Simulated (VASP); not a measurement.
# BiS (Fm-3m) in VASP: a series of runs

BiS is run at these levels: PBEsol; tasks: single point.

Program: VASP 6.6.1. These are calculated values, not measurements. Logs are shortened: lines on timing, memory, paths and dates and some standing lists are left out, and cuts for length are marked.

## 1. The cell of the first run

It takes space group Fm-3m (No. 225, cubic). The conventional cell has a = 5.781 Å, b = 5.781 Å, c = 5.781 Å, α = 90.00°, β = 90.00°, γ = 90.00°. Within 3.8 Å of Bi (site symmetry m-3m) lie 6 S at 2.89 Å. Within 3.8 Å of S (site symmetry m-3m) lie 6 Bi at 2.89 Å.

## 2. Single point, PBEsol

INCAR reads:

```
SYSTEM = BiS
ALGO = Normal
EDIFF = 1E-6
ENCUT = 500
GGA = PS
GGA_COMPAT = .False.
ISIF = 2
ISMEAR = 0
LASPH = .True.
LCHARG = .False.
LREAL = .False.
LWAVE = .False.
NBANDS = 18
NELM = 120
PREC = Accurate
SIGMA = 0.05
```

KPOINTS reads:

```
k-points
0
Gamma
  10 10 10
  0 0 0
```

POSCAR reads:

```
BiS
1.0
    0.0000000000      2.8903803772      2.8903803772
    2.8903803772      0.0000000000      2.8903803772
    2.8903803772      2.8903803772      0.0000000000
Bi S
1 1
Direct
    0.5000000000      0.5000000000      0.5000000000
    0.0000000000      0.0000000000      0.0000000000
```

Potentials or basis: VASP PAW PBE potentials, release 64 (Bi_d, S).

Started as:

```console
> cat potpaw_PBE.64/Bi_d/POTCAR potpaw_PBE.64/S/POTCAR > POTCAR
> mpirun -np 1 vasp_std > vasp.out
```

OUTCAR:

```text
SYSTEM = BiS
   EDIFF = 1E-6
   ENCUT = 500
   GGA = PS
   ISIF = 2
   ISMEAR = 0
   LASPH = .True.
   LREAL = .False.
   NELM = 120
   PREC = Accurate

 ion  position               nearest neighbor table
   1  0.500  0.500  0.500-   2 2.89   2 2.89   2 2.89   2 2.89   2 2.89   2 2.89
   2  0.000  0.000  0.000-   1 2.89   1 2.89   1 2.89   1 2.89   1 2.89   1 2.89

  LATTYP: Found a face centered cubic cell.
 ALAT       =     5.7807607544

  Lattice vectors:

 A1 = (   0.0000000000,   2.8903803772,   2.8903803772)
 A2 = (   2.8903803772,   0.0000000000,   2.8903803772)
 A3 = (   2.8903803772,   2.8903803772,   0.0000000000)

Analysis of symmetry for initial positions (statically):
=====================================================================
 Subroutine PRICEL returns:
 Original cell was already a primitive cell.

 Routine SETGRP: Setting up the symmetry group for a
 face centered cubic supercell.

 Subroutine GETGRP returns: Found 48 space group operations
 (whereof 48 operations were pure point group operations)
 out of a pool of 48 trial point group operations.

The static configuration has the point symmetry O_h .

Analysis of symmetry for dynamics (positions and initial velocities):
=====================================================================
 Subroutine PRICEL returns:
 Original cell was already a primitive cell.

 Routine SETGRP: Setting up the symmetry group for a
 face centered cubic supercell.

 Subroutine GETGRP returns: Found 48 space group operations
 (whereof 48 operations were pure point group operations)
 out of a pool of 48 trial point group operations.

The dynamic configuration has the point symmetry O_h .

 Subroutine INISYM returns: Found 48 space group operations
 (whereof 48 operations are pure point group operations),
 and found     1 'primitive' translations

----------------------------------------------------------------------------------------

                                     Primitive cell

  volume of cell :      48.2942

  direct lattice vectors                    reciprocal lattice vectors
     0.000000000  2.890380377  2.890380377    -0.172987612  0.172987612  0.172987612
     2.890380377  0.000000000  2.890380377     0.172987612 -0.172987612  0.172987612
     2.890380377  2.890380377  0.000000000     0.172987612  0.172987612 -0.172987612

  length of vectors
     4.087615130  4.087615130  4.087615130     0.299623334  0.299623334  0.299623334

  position of ions in fractional coordinates (direct lattice)
     0.500000000  0.500000000  0.500000000
     0.000000000  0.000000000  0.000000000

  ion indices of the primitive-cell ions
   primitive index   ion index
                 1           1
                 2           2

----------------------------------------------------------------------------------------

 KPOINTS: k-points

Automatic generation of k-mesh.
 Grid dimensions read from file:
 generate k-points for:   10   10   10

 Generating k-lattice:

  Cartesian coordinates                     Fractional coordinates (reciprocal lattice)
    -0.017298761  0.017298761  0.017298761     0.100000000  0.000000000  0.000000000
     0.017298761 -0.017298761  0.017298761     0.000000000  0.100000000  0.000000000
     0.017298761  0.017298761 -0.017298761     0.000000000  0.000000000  0.100000000

  Length of vectors
     0.029962333  0.029962333  0.029962333

  Shift w.r.t. Gamma in fractional coordinates (k-lattice)
     0.000000000  0.000000000  0.000000000

 Subroutine IBZKPT returns following result:
 ===========================================

 Found     47 irreducible k-points:

 Following reciprocal coordinates:
            Coordinates               Weight
  0.000000  0.000000  0.000000      1.000000
  0.100000  0.000000  0.000000      8.000000
  0.200000  0.000000  0.000000      8.000000
  0.300000  0.000000  0.000000      8.000000
  0.400000  0.000000  0.000000      8.000000
  0.500000  0.000000  0.000000      4.000000
[... 16 lines left out ...]
  0.300000  0.300000  0.000000      6.000000
  0.400000  0.300000  0.000000     24.000000
 [... further k-points ...]
   k-points           NKPTS =     47   k-points in BZ     NKDIM =     47   number of bands    NBANDS=     18
   number of dos      NEDOS =    301   number of ions     NIONS =      2
   total plane-waves  NPLWV =  27000
   dimension x,y,z NGX =    30 NGY =   30 NGZ =   30
   dimension x,y,z NGXF=    60 NGYF=   60 NGZF=   60
   ions per type =               1   1
   NGX,Y,Z   is equivalent  to a cutoff of  12.20, 12.20, 12.20 a.u.
   NGXF,Y,Z  is equivalent  to a cutoff of  24.40, 24.40, 24.40 a.u.
 SYSTEM =  BiS
   PREC   = accura    normal or accurate (medium, high low for compatibility)
   ISTART =      0    job   : 0-new  1-cont  2-samecut
   ICHARG =      2    charge: 1-file 2-atom 10-const
   ISPIN  =      1    spin polarized calculation?
   LNONCOLLINEAR =      F non collinear calculations
   LSORBIT =      F    spin-orbit coupling
   LASPH  =      T    aspherical Exc in radial PAW
   ENCUT  =  500.0 eV  36.75 Ry    6.06 a.u.   7.45  7.45  7.45*2*pi/ulx,y,z
   NELM   =    120;   NELMIN=  2; NELMDL= -5     # of ELM steps
   EDIFF  = 0.1E-05   stopping-criterion for ELM
   LREAL  =      F    real-space projection
   EDIFFG = 0.1E-04   stopping-criterion for IOM
   NSW    =      0    number of steps for IOM
   IBRION =     -1    ionic relax: 0-MD 1-quasi-New 2-CG
   NFREE  =      0    steps in history (QN), initial steepest desc. (CG)
   ISIF   =      2    stress and relaxation
   ISYM   =      2    0-nonsym 1-usesym 2-fastsym
   POTIM  = 0.5000    time-step for ionic-motion
   TEBEG  =    0.0;   TEEND  =   0.0 temperature during run
   PSTRESS=    0.0 pullay stress
   NELECT =      21.0000    total number of electrons
   NUPDOWN=      -1.0000    fix difference up-down
   EMIN   =  10.00;   EMAX   =-10.00  energy-range for DOS
   EFERMI =   0.00;   METHOD = LEGACY
   ISMEAR =     0;   SIGMA  =   0.05  broadening in eV -4-tet -1-fermi 0-gaus
   EFERMI_NEDOS =   21; number of points for ismear=-14 and -15
   IALGO  =     38    algorithm
   IMIX   =      4    mixing-type and parameters
     AMIX     =   0.40;   BMIX     =  1.00
     AMIX_MAG =   1.60;   BMIX_MAG =  1.00
  volume/ion in A,a.u.               =      24.15       162.95
  Fermi-wavevector in a.u.,A,eV,Ry     =   1.240270  2.343771 20.929432  1.538270
  Thomas-Fermi vector in A             =   2.374718
   LORBIT       =      0    0 simple, 1 ext, 2 COOP (PROOUT), +10 PAW based schemes
   GGA     = PS    functional components
   LHFCALC =     F    Hartree Fock is set to
   AEXX    =    0.0000 exact exchange contribution
   IVDW    =     0    specifies the selected vdW correction
   LEPSILON=     F    determine dielectric tensor
   LRPA    =     F    only Hartree local field effects (RPA)
 non-spin polarized calculation
 Gauss-broadening in eV      SIGMA  =   0.05
  energy-cutoff  :      500.00
  volume of cell :       48.29
 maximum number of plane-waves:      1244
 NGX is ok and might be reduce to    30

 number of electron      20.9999998 magnetization

 Free energy of the ion-electron system (eV)
  ---------------------------------------------------
  ext. energy  EPLUGINS =         0.00000000
  ---------------------------------------------------
  free energy    TOTEN  =        -8.91782120 eV

  energy without entropy =       -8.91613762  energy(sigma->0) =       -8.91697941

 E-fermi :   7.9482     XC(G=0): -10.4558

 val. band max:        7.9161595713   @ k =  -0.3000   0.1000   0.0000
 cond. band min:       7.9512855235   @ k =  -0.2000   0.1000   0.0000
 fundamental gap:      0.0351259523
 Fermi energy:         7.9482376851

 k-point     1 :       0.0000    0.0000    0.0000
  band No.  band energies     occupation
      1     -15.5577      2.00000
      2     -15.5577      2.00000
      3     -15.5577      2.00000
      4     -15.5531      2.00000
      5     -15.5531      2.00000
      6      -7.8130      2.00000
[... 10 lines left out ...]
     17      15.2074      0.00000
     18      15.4899      0.00000

 k-point     2 :       0.1000    0.0000    0.0000
  band No.  band energies     occupation
      1     -15.5571      2.00000
      2     -15.5567      2.00000
      3     -15.5567      2.00000
      4     -15.5528      2.00000
      5     -15.5528      2.00000
      6      -7.7047      2.00000
[... 10 lines left out ...]
     17      16.0572      0.00000
     18      16.1635      0.00000

 k-point     3 :       0.2000    0.0000    0.0000
  band No.  band energies     occupation
      1     -15.5596      2.00000
      2     -15.5596      2.00000
      3     -15.5558      2.00000
      4     -15.5464      2.00000
      5     -15.5464      2.00000
      6      -7.3860      2.00000
[... 10 lines left out ...]
     17      17.6223      0.00000
     18      17.7098      0.00000

 k-point     4 :       0.3000    0.0000    0.0000
  band No.  band energies     occupation
      1     -15.5641      2.00000
      2     -15.5641      2.00000
      3     -15.5542      2.00000
      4     -15.5376      2.00000
      5     -15.5376      2.00000
      6      -6.8809      2.00000
[... 375 lines left out ...]
      4     -15.5434      2.00000
      5     -15.5348      2.00000
      6      -6.7219      2.00000
[... 10 lines left out ...]
     17      16.7977      0.00000
     18      18.5760      0.00000

 k-point    23 :       0.3000    0.3000    0.0000
  band No.  band energies     occupation
      1     -15.5831      2.00000
      2     -15.5674      2.00000
      3     -15.5422      2.00000
      4     -15.5324      2.00000
      5     -15.5324      2.00000
      6      -6.6223      2.00000
[... 10 lines left out ...]
     17      17.3974      0.00000
     18      17.3974      0.00000

 k-point    24 :       0.4000    0.3000    0.0000
  band No.  band energies     occupation
      1     -15.5895      2.00000
      2     -15.5671      2.00000
      3     -15.5428      2.00000
      4     -15.5281      2.00000
      5     -15.5260      2.00000
      6      -6.2242      2.00000
[... 10 lines left out ...]
     17      18.2913      0.00000
     18      18.2984      0.00000

 [... further k-points ...]

------------------------ aborting loop because EDIFF is reached ----------------------------------------

  FORCE on cell =-STRESS in cart. coord.  units (eV):
  Direction    XX          YY          ZZ          XY          YZ          ZX
  --------------------------------------------------------------------------------------
  -------------------------------------------------------------------------------------
  Total        0.8815397      0.8815397      0.8815397      0.0000000     -0.0000000      0.0000000
  in kB       29.2453918     29.2453918     29.2453918      0.0000000     -0.0000000      0.0000000
  external PRESSURE =      29.2453918 kB  Pullay stress =       0.0000000 kB

 VOLUME and BASIS-vectors are now :
 -----------------------------------------------------------------------------
  energy-cutoff  :      500.00
  volume of cell :       48.29
      direct lattice vectors                 reciprocal lattice vectors
     0.000000000  2.890380377  2.890380377    -0.172987612  0.172987612  0.172987612
     2.890380377  0.000000000  2.890380377     0.172987612 -0.172987612  0.172987612
     2.890380377  2.890380377  0.000000000     0.172987612  0.172987612 -0.172987612

 POSITION                                       TOTAL-FORCE (eV/Angst)
 -----------------------------------------------------------------------------------
      2.89038      2.89038      2.89038        -0.000000      0.000000     -0.000000
      0.00000      0.00000      0.00000         0.000000     -0.000000      0.000000
 -----------------------------------------------------------------------------------
    total drift:                                0.000000      0.000000      0.000000

  FREE ENERGIE OF THE ION-ELECTRON SYSTEM (eV)
  ---------------------------------------------------
  free  energy   TOTEN  =        -8.9178211999 eV

  energy  without entropy=       -8.9161376207  energy(sigma->0) =       -8.91697941
```

It took 20 s on 1 thread of Intel Xeon (Emerald Rapids), shared host; peak memory 0.19 GiB.

What came out:

```yaml
Free_energy: -8.9178 eV
Pressure: 2.9 GPa
Band_gap_on_the_k_mesh: zero (an odd number of electrons rules out a gap without spin polarisation)
```

Caveat: the PAW data sets were made with another functional, which shifts forces and pressure a little; spin-orbit coupling is left out, which moves the levels of the heavy elements; an odd number of electrons without spin polarisation forces a metal; a magnetic or distorted state may lie lower.

## 3. Single point, PBEsol (25.11 Å³/atom)

This run uses another cell than the first one, of 25.11 Å³/atom.

INCAR reads:

```
SYSTEM = BiS
PREC = Accurate
ENCUT = 500
EDIFF = 1E-6
ISMEAR = 0
SIGMA = 0.05
LREAL = .False.
LASPH = .True.
NELM = 120
ALGO = Normal
ISIF = 2
LWAVE = .False.
LCHARG = .False.
GGA = PS
NBANDS = 18
GGA_COMPAT = .False.
```

KPOINTS reads:

```
Automatic mesh
0
Gamma
  10 10 10
  0 0 0
```

POSCAR reads:

```
BiS
1.0
    0.0000000000      2.9282461550      2.9282461550
    2.9282461550      0.0000000000      2.9282461550
    2.9282461550      2.9282461550      0.0000000000
Bi S
1 1
Direct
    0.5000000000      0.5000000000      0.5000000000
    0.0000000000      0.0000000000      0.0000000000
```

Potentials or basis: VASP PAW PBE potentials, release 64 (Bi_d, S).

Started as:

```console
> cat potpaw_PBE.64/Bi_d/POTCAR potpaw_PBE.64/S/POTCAR > POTCAR
> mpirun -np 1 vasp_std > vasp.out
```

It took 26 s on 1 thread of Intel Xeon 8481C, shared host; peak memory 0.19 GiB.

Results (log left out):

```yaml
Free_energy: -8.9357 eV
Pressure: 0.0 GPa
Band_gap_on_the_k_mesh: zero (an odd number of electrons rules out a gap without spin polarisation)
```

Levels at points of the mesh, in eV from the Fermi level:
```csv
k point,band 7,band 8,band 9,band 10,band 11,band 12,band 13,band 14
"(0.00, 0.00, 0.00)",-8.65,-3.52,-3.52,-3.52,2.88,2.88,2.88,5.22
"(0.50, 0.00, 0.00)",-11.87,-3.05,-3.05,-1.83,-1.51,-0.30,-0.30,7.26
"(0.50, 0.50, 0.00)",-10.41,-6.88,-4.98,-4.98,2.26,3.72,3.72,4.07
```

Caveat: the PAW data sets were made with another functional, which shifts forces and pressure a little; spin-orbit coupling is left out, which moves the levels of the heavy elements; an odd number of electrons without spin polarisation forces a metal; a magnetic or distorted state may lie lower.

## 4. Single point, PBEsol (24.62 Å³/atom)

This run uses another cell than the first one, of 24.62 Å³/atom.

INCAR reads:

```
  ALGO = Normal
  EDIFF = 1E-6
  ENCUT = 500
  GGA = PS
  GGA_COMPAT = F
  ISIF = 2
  ISMEAR = 0
  LASPH = T
  LCHARG = F
  LREAL = F
  LWAVE = F
  NBANDS = 18
  NELM = 120
  PREC = Accurate
  SIGMA = 0.05
```

KPOINTS reads:

```
k-points
0
Gamma
  10 10 10
```

POSCAR reads:

```
BiS
1.0
    0.0000000000      2.9089437199      2.9089437199
    2.9089437199      0.0000000000      2.9089437199
    2.9089437199      2.9089437199      0.0000000000
Bi S
1 1
Direct
    0.5000000000      0.5000000000      0.5000000000
    0.0000000000      0.0000000000      0.0000000000
```

Started as:

```console
> cat potpaw_PBE.64/Bi_d/POTCAR potpaw_PBE.64/S/POTCAR > POTCAR
> mpirun -np 1 vasp_std > vasp.out
```

Run time: 20 s. Hardware: 1 thread of Intel Xeon 8481C, shared host; peak memory 0.19 GiB.

It converged, with:

```yaml
Free_energy: -8.9309 eV
Pressure: 1.4 GPa
Band_gap_on_the_k_mesh: zero (an odd number of electrons rules out a gap without spin polarisation)
```

Levels at points of the mesh, in eV from the Fermi level:
```tsv
k point	band 6	band 7	band 8	band 9	band 10	band 11	band 12	band 13	band 14	band 15
(0.00, 0.00, 0.00)	-15.59	-8.57	-3.60	-3.60	-3.60	2.95	2.95	2.95	5.18	5.18
(0.50, 0.00, 0.00)	-13.73	-11.95	-3.12	-3.12	-1.81	-1.54	-0.33	-0.33	7.30	8.88
(0.50, 0.50, 0.00)	-13.54	-10.41	-7.04	-5.10	-5.10	2.18	3.82	3.82	4.17	9.71
```

Caveat: the PAW data sets were made with another functional, which shifts forces and pressure a little; spin-orbit coupling is left out, which moves the levels of the heavy elements; an odd number of electrons without spin polarisation forces a metal; a magnetic or distorted state may lie lower.

## 5. Summary

| cell | gap on the mesh (eV) | pressure (GPa) |
| --- | --- | --- |
| a = 4.088 Å, angles 60.0°, 2 atoms | none | 2.9 |
| a = 4.141 Å, angles 60.0°, 2 atoms | none | 0.0 |
| a = 4.114 Å, angles 60.0°, 2 atoms | none | 1.4 |

Alike in all rows: task single point; level PBEsol; potentials or basis VASP PAW PBE potentials, release 64 (Bi_d, S); no spin polarisation; k mesh 10 × 10 × 10; cutoff (eV) 500; smearing gaussian 0.05 eV.

Caveats: the PAW data sets were made with another functional, which shifts forces and pressure a little; spin-orbit coupling is left out, which moves the levels of the heavy elements; an odd number of electrons without spin polarisation forces a metal; a magnetic or distorted state may lie lower.

Absolute energies hang on the potentials; compare differences alone.

The gap in the log of VASP goes by the Fermi energy; the results here count the filled bands.